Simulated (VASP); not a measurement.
# TaS2 in VASP: further runs

TaS2 is run at these levels: PBE+D3(BJ); tasks: single point.

All numbers are computed with VASP 6.6.1; they aren't measurements. Logs are shortened: lines on timing, memory, paths and dates and some standing lists are left out, and cuts for length are marked.

### 1 The cell of the first run

The cell holds a slab with vacuum, 6 atoms: a = 3.344 Å, b = 3.344 Å, c = 23.670 Å, α = 90.00°, β = 90.00°, γ = 120.00°.

### 2 Single point, PBE+D3(BJ)

INCAR

```
PREC = Accurate
ENCUT = 400
EDIFF = 1E-6
ISMEAR = 0
SIGMA = 0.1
LREAL = False
LASPH = True
NELM = 120
ALGO = Normal
ISIF = 2
LWAVE = False
LCHARG = False
LDIPOL = True
IDIPOL = 3
DIPOL = 0.5 0.5 0.421
GGA = PE
IVDW = 12
NBANDS = 32
GGA_COMPAT = False
NELMDL = -8
```

KPOINTS

```
regular mesh
0
Gamma
  12 12 1
```

POSCAR

```
TaS2
1.0
    3.3435339237      0.0000000000      0.0000000000
   -1.6717669619      2.8955853164      0.0000000000
    0.0000000000      0.0000000000     23.6702361997
S Ta
4 2
Direct
    0.6666666667      0.3333333333      0.1901121713
    0.3333333333      0.6666666667      0.3204496160
    0.3333333333      0.6666666667      0.5207011031
    0.0000000000      1.0000000000      0.6510385477
    0.0000000000      0.0000000000      0.2552808936
   -0.3333333333      0.3333333333      0.5858698254
```

Potentials or basis: VASP PAW PBE potentials, release 64 (S, Ta_pv).

Run with:

```bash
cat potpaw_PBE.64/S/POTCAR potpaw_PBE.64/Ta_pv/POTCAR > POTCAR
mpirun -np 1 vasp_std > vasp.out
```

OUTCAR:

```text
PREC = Accurate
   ENCUT = 400
   EDIFF = 1E-6
   ISMEAR = 0
   LREAL = False
   LASPH = True
   NELM = 120
   ISIF = 2
   GGA = PE
   IVDW = 12
   NELMDL = -8
 IVDW          = 12

 ion  position               nearest neighbor table
   1  0.667  0.333  0.190-   5 2.47   5 2.47   5 2.47
   2  0.333  0.667  0.320-   5 2.47   5 2.47   5 2.47
   3  0.333  0.667  0.521-   6 2.47   6 2.47   6 2.47
   4  0.000  0.000  0.651-   6 2.47   6 2.47   6 2.47
   5  0.000  0.000  0.255-   1 2.47   1 2.47   1 2.47   2 2.47   2 2.47   2 2.47
   6  0.667  0.333  0.586-   3 2.47   4 2.47   3 2.47   4 2.47   4 2.47   3 2.47

  LATTYP: Found a hexagonal cell.
 ALAT       =     3.3435339237
 C/A-ratio  =     7.0794066218

  Lattice vectors:

 A1 = (   3.3435339237,   0.0000000000,   0.0000000000)
 A2 = (  -1.6717669619,   2.8955853164,   0.0000000000)
 A3 = (   0.0000000000,   0.0000000000,  23.6702361997)

Analysis of symmetry for initial positions (statically):
=====================================================================
 Subroutine PRICEL returns:
 Original cell was already a primitive cell.

 Routine SETGRP: Setting up the symmetry group for a
 hexagonal supercell.

 Subroutine GETGRP returns: Found 12 space group operations
 (whereof  6 operations were pure point group operations)
 out of a pool of 24 trial point group operations.

The static configuration has the point symmetry C_3v.
 The point group associated with its full space group is D_3d.

Analysis of symmetry for dynamics (positions and initial velocities):
=====================================================================
 Subroutine PRICEL returns:
 Original cell was already a primitive cell.

 Routine SETGRP: Setting up the symmetry group for a
 hexagonal supercell.

 Subroutine GETGRP returns: Found 12 space group operations
 (whereof  6 operations were pure point group operations)
 out of a pool of 24 trial point group operations.

The dynamic configuration has the point symmetry C_3v.
 The point group associated with its full space group is D_3d.

 Subroutine INISYM returns: Found 12 space group operations
 (whereof  6 operations are pure point group operations),
 and found     1 'primitive' translations

----------------------------------------------------------------------------------------

                                     Primitive cell

  volume of cell :     229.1631

  direct lattice vectors                    reciprocal lattice vectors
[... 99 lines left out ...]
   PSTRESS=    0.0 pullay stress
   NELECT =      46.0000    total number of electrons
   NUPDOWN=      -1.0000    fix difference up-down
   EMIN   =  10.00;   EMAX   =-10.00  energy-range for DOS
   EFERMI =   0.00;   METHOD = LEGACY
   ISMEAR =     0;   SIGMA  =   0.10  broadening in eV -4-tet -1-fermi 0-gaus
   EFERMI_NEDOS =   21; number of points for ismear=-14 and -15
   IALGO  =     38    algorithm
   IMIX   =      4    mixing-type and parameters
     AMIX     =   0.40;   BMIX     =  1.00
     AMIX_MAG =   1.60;   BMIX_MAG =  1.00
  volume/ion in A,a.u.               =      38.19       257.74
  Fermi-wavevector in a.u.,A,eV,Ry     =   0.958545  1.811388 12.501151  0.918809
  Thomas-Fermi vector in A             =   2.087662
   LORBIT       =      0    0 simple, 1 ext, 2 COOP (PROOUT), +10 PAW based schemes
   GGA     = PE    functional components
   LHFCALC =     F    Hartree Fock is set to
   AEXX    =    0.0000 exact exchange contribution
   IVDW    =    12    specifies the selected vdW correction
   LEPSILON=     F    determine dielectric tensor
   LRPA    =     F    only Hartree local field effects (RPA)
 non-spin polarized calculation
 Gauss-broadening in eV      SIGMA  =   0.10
  energy-cutoff  :      400.00
  volume of cell :      229.16
 maximum number of plane-waves:      4245
 NGX is ok and might be reduce to    24

 dipolmoment           0.000000      0.000000      0.000276 electrons x Angstroem

 number of electron      45.9999996 magnetization

 dipolmoment           0.000000      0.000000     -0.000001 electrons x Angstroem

 Free energy of the ion-electron system (eV)
  ---------------------------------------------------
  ext. energy  EPLUGINS =         0.00000000
  ---------------------------------------------------
  free energy    TOTEN  =       -46.30247114 eV

  energy without entropy =      -46.28575991  energy(sigma->0) =      -46.29411552

 E-fermi :   0.3203     XC(G=0):  -5.9283

 val. band max:        0.2871961189   @ k =   0.1667   0.0833   0.0000
 cond. band min:       0.3262686599   @ k =   0.1667   0.0833   0.0000
 fundamental gap:      0.0390725410
 Fermi energy:         0.3202677702

 k-point     1 :       0.0000    0.0000    0.0000
  band No.  band energies     occupation
      1     -35.0211      2.00000
      2     -35.0211      2.00000
      3     -35.0009      2.00000
      4     -35.0009      2.00000
      5     -35.0009      2.00000
      6     -35.0009      2.00000
[... 654 lines left out ...]
     31       4.7200      0.00000
     32       4.7517      0.00000

------------------------ aborting loop because EDIFF is reached ----------------------------------------

 vacuum level on the upper side and lower side of the slab       (xc-potential included)        -0.107        -0.106

 Edisp (eV)   -1.81378

 E8    (eV) :    -0.8059

  FORCE on cell =-STRESS in cart. coord.  units (eV):
  Direction    XX          YY          ZZ          XY          YZ          ZX
  --------------------------------------------------------------------------------------
  -------------------------------------------------------------------------------------
  Total      -0.11494    -0.11494    -0.58107     0.00000     0.00000     0.00000
  in kB      -0.80361    -0.80361    -4.06250     0.00000     0.00000     0.00000
  external pressure =       -1.89 kB  Pullay stress =        0.00 kB

 VOLUME and BASIS-vectors are now :
 -----------------------------------------------------------------------------
  energy-cutoff  :      400.00
  volume of cell :      229.16
      direct lattice vectors                 reciprocal lattice vectors
     3.343533924  0.000000000  0.000000000     0.299084748  0.172676660  0.000000000
    -1.671766962  2.895585316  0.000000000     0.000000000  0.345353319  0.000000000
     0.000000000  0.000000000 23.670236200     0.000000000  0.000000000  0.042247149

 POSITION                                       TOTAL-FORCE (eV/Angst)
 -----------------------------------------------------------------------------------
      1.67177      0.96520      4.50000        -0.000000      0.000000      0.014363
     -0.00000      1.93039      7.58512        -0.000000     -0.000000      0.029433
     -0.00000      1.93039     12.32512         0.000000      0.000000     -0.029433
      0.00000      0.00000     15.41024         0.000000      0.000000     -0.014363
      0.00000      0.00000      6.04256        -0.000000     -0.000000      0.026080
      1.67177      0.96520     13.86768         0.000000      0.000000     -0.026080
 -----------------------------------------------------------------------------------
    total drift:                                0.000000      0.000000     -0.000087

  FREE ENERGIE OF THE ION-ELECTRON SYSTEM (eV)
  ---------------------------------------------------
  free  energy   TOTEN  =       -48.1162534644 eV

  energy  without entropy=      -48.0995422311  energy(sigma->0) =      -48.10789785

 vacuum level on the upper side and lower side of the slab         5.243         5.245
```

OSZICAR:

```text
N       E                     dE             d eps       ncg     rms          rms(c)
DAV:   1     0.289469926653E+03    0.28947E+03   -0.19659E+04  1384   0.992E+02
DAV:   2    -0.258457634071E+02   -0.31532E+03   -0.30538E+03  1552   0.253E+02
DAV:   3    -0.488411979414E+02   -0.22995E+02   -0.22577E+02  1544   0.658E+01
[... 19 lines left out ...]
DAV:  23    -0.463024622891E+02   -0.25655E-04   -0.20755E-06  1024   0.457E-03    0.822E-04
DAV:  24    -0.463024679752E+02   -0.56862E-05   -0.33118E-07  1024   0.209E-03    0.695E-04
DAV:  25    -0.463024694521E+02   -0.14769E-05   -0.85185E-08   896   0.102E-03    0.449E-04
DAV:  26    -0.463024711290E+02   -0.16769E-05   -0.14362E-07   864   0.976E-04    0.146E-04
DAV:  27    -0.463024711401E+02   -0.11141E-07   -0.24149E-08   808   0.467E-04
   1 F= -.48116253E+02 E0= -.48107898E+02  d E =-.167112E-01
```

stdout:

```text
POSCAR found type information on POSCAR S Ta
 POSCAR found :  2 types and       6 ions
 scaLAPACK will be used
 LDA part: xc-table for (Slater+PW92), standard interpolation
 POSCAR, INCAR and KPOINTS ok, starting setup
 FFT: planning ... GRIDC
 FFT: planning ... GRID_SOFT
 FFT: planning ... GRID
 WAVECAR not read
 entering main loop
```

Run time: 3.9 min. Hardware: 1 thread of Intel Xeon (Emerald Rapids), shared host; peak memory 0.32 GiB.

What came out:

```
Free energy                : -48.1163 eV
Largest force              : 0.029 eV/Å
Band gap on the k mesh     : zero (bands 23 and 24 overlap by 2.63 eV)
Dispersion energy per atom : -0.302 eV
```

Forces in eV/Å, atoms in the order of the input:
```
S    0.000  0.000  0.014
S    0.000  0.000  0.029
S    0.000  0.000 -0.029
S    0.000  0.000 -0.014
Ta   0.000  0.000  0.026
Ta   0.000  0.000 -0.026
```

Levels at points of the mesh, in eV from the Fermi level:
```csv
k point,band 19,band 20,band 21,band 22,band 23,band 24,band 25,band 26
"(0.00, 0.00, 0.00)",-0.72,-0.72,-0.72,-0.72,0.13,0.13,0.13,0.13
"(0.50, 0.00, 0.00)",-2.90,-2.85,-1.94,-1.94,-1.18,-1.16,2.54,2.54
```

Caveat: spin-orbit coupling is left out, which moves the levels of the heavy elements.

### 3 Single point, PBE+D3(BJ)

INCAR

```
SYSTEM = TaS2
PREC = Accurate
ENCUT = 400
EDIFF = 1E-6
ISMEAR = 0
SIGMA = 0.1
LREAL = .FALSE.
LASPH = .TRUE.
NELM = 120
ALGO = Normal
ISIF = 2
LWAVE = .FALSE.
LCHARG = .TRUE.
LDIPOL = .TRUE.
IDIPOL = 3
DIPOL = 0.5 0.5 0.383
GGA = PE
IVDW = 12
LELF = .TRUE.
LVHAR = .TRUE.
LVACPOTAV = .TRUE.
NBANDS = 32
GGA_COMPAT = .FALSE.
NELMDL = -8
```

KPOINTS

```
Automatic mesh
0
G
  12 12 1
  0 0 0
```

POSCAR

```
TaS2
1.0
    3.3435339237      0.0000000000      0.0000000000
   -1.6717669619      2.8955853164      0.0000000000
    0.0000000000      0.0000000000     23.6702361997
S Ta
4 2
Direct
    0.6666666667      0.3333333333      0.1901121713
    0.3333333333      0.6666666667      0.3204496160
    0.3333333333      0.6666666667      0.4446562346
    0.0000000000      1.0000000000      0.5749936792
    0.0000000000      0.0000000000      0.2552808936
   -0.3333333333      0.3333333333      0.5098249569
```

Potentials or basis: VASP PAW PBE potentials, release 64 (S, Ta_pv).

Run with:

```bash
cat potpaw_PBE.64/S/POTCAR potpaw_PBE.64/Ta_pv/POTCAR > POTCAR
mpirun -np 1 vasp_std > vasp.out
```

It took 3.3 min on 1 thread of Intel Xeon 8481C, shared host; peak memory 0.32 GiB.

The run converged. Its results:

```yaml
Free_energy: -48.1916 eV
Largest_force: 0.421 eV/Å
Band_gap_on_the_k_mesh: zero (bands 23 and 24 overlap by 2.32 eV)
Dispersion_energy_per_atom: -0.342 eV
```

Forces on the atoms (eV/Å):
```
S    0.000  0.000 -0.070
S    0.000  0.000 -0.421
S    0.000  0.000  0.421
S    0.000  0.000  0.070
Ta   0.000  0.000  0.148
Ta   0.000  0.000 -0.148
```

Levels at points of the mesh, in eV from the Fermi level:
```tsv
k point	band 20	band 21	band 22	band 23	band 24	band 25	band 26	band 27
(0.00, 0.00, 0.00)	-0.80	-0.64	-0.64	0.09	0.16	0.16	0.16	0.16
(0.50, 0.00, 0.00)	-2.38	-2.02	-1.86	-1.28	-0.89	2.58	2.58	3.12
```

Caveat: spin-orbit coupling is left out, which moves the levels of the heavy elements.

### 4 Single point, PBE+D3(BJ) (layers slid over each other)

INCAR

```
PREC = Accurate ; ENCUT = 400
EDIFF = 1E-6 ; ISMEAR = 0
SIGMA = 0.1 ; LREAL = F
LASPH = T ; NELM = 120
ALGO = Normal ; ISIF = 2
LWAVE = F ; LCHARG = T
LDIPOL = T ; IDIPOL = 3
DIPOL = 0.5 0.5 0.408 ; GGA = PE
IVDW = 12 ; LELF = T
LVHAR = T ; LVACPOTAV = T
NBANDS = 32 ; GGA_COMPAT = F
NELMDL = -8
```

KPOINTS

```
Automatic mesh
0
Gamma
  12 12 1
```

POSCAR

```
TaS2
1.0
    3.3435339237      0.0000000000      0.0000000000
   -1.6717669619      2.8955853164      0.0000000000
    0.0000000000      0.0000000000     23.6702361997
S Ta
4 2
Direct
    0.6666666667      0.3333333333      0.1901121713
    0.3333333333      0.6666666667      0.3204496160
    1.0000000000      0.0000000000      0.4953528136
    0.6666666667      0.3333333333      0.6256902582
    0.0000000000      0.0000000000      0.2552808936
    0.3333333333     -0.3333333333      0.5605215359
```

Run with:

```bash
cat potpaw_PBE.64/S/POTCAR potpaw_PBE.64/Ta_pv/POTCAR > POTCAR
mpirun -np 1 vasp_std > vasp.out
```

It took 2.5 min on 1 thread of Intel Xeon 8481C, shared host; peak memory 0.32 GiB.

Results (log left out):

```yaml
Free_energy: -48.1693 eV
Largest_force: 0.053 eV/Å
Band_gap_on_the_k_mesh: zero (bands 23 and 24 overlap by 2.62 eV)
Dispersion_energy_per_atom: -0.311 eV
```

Forces in eV/Å, atoms in the order of the input:
```
S    0.000  0.000  0.013
S    0.000  0.000  0.053
S    0.000  0.000 -0.053
S    0.000  0.000 -0.013
Ta   0.000  0.000  0.044
Ta   0.000  0.000 -0.044
```

Levels at points of the mesh, in eV from the Fermi level:
```tsv
k point	band 18	band 19	band 20	band 21	band 22	band 23	band 24	band 25	band 26	band 27
(0.00, 0.00, 0.00)	-2.55	-0.72	-0.72	-0.72	-0.72	0.13	0.13	0.13	0.13	0.21
(0.50, 0.00, 0.00)	-3.87	-2.88	-2.87	-1.95	-1.94	-1.19	-1.16	2.54	2.54	3.11
```

Caveat: the cell differs from its parent crystal (layers slid over each other); spin-orbit coupling is left out, which moves the levels of the heavy elements.

### 5 Summary

| cell | gap on the mesh (eV) | largest force (eV/Å) |
| --- | --- | --- |
| as given, atomic positions A | none | 0.03 |
| as given, atomic positions B | none | 0.42 |
| as given, atomic positions C | none | 0.05 |

Alike in all rows: task single point; level PBE+D3(BJ); potentials or basis VASP PAW PBE potentials, release 64 (S, Ta_pv); no spin polarisation; k mesh 12 × 12 × 1; cutoff (eV) 400; smearing gaussian 0.1 eV.

Caveats: spin-orbit coupling is left out, which moves the levels of the heavy elements.

Absolute energies hang on the potentials; compare differences alone.

The gap in the log of VASP goes by the Fermi energy; the results here count the filled bands.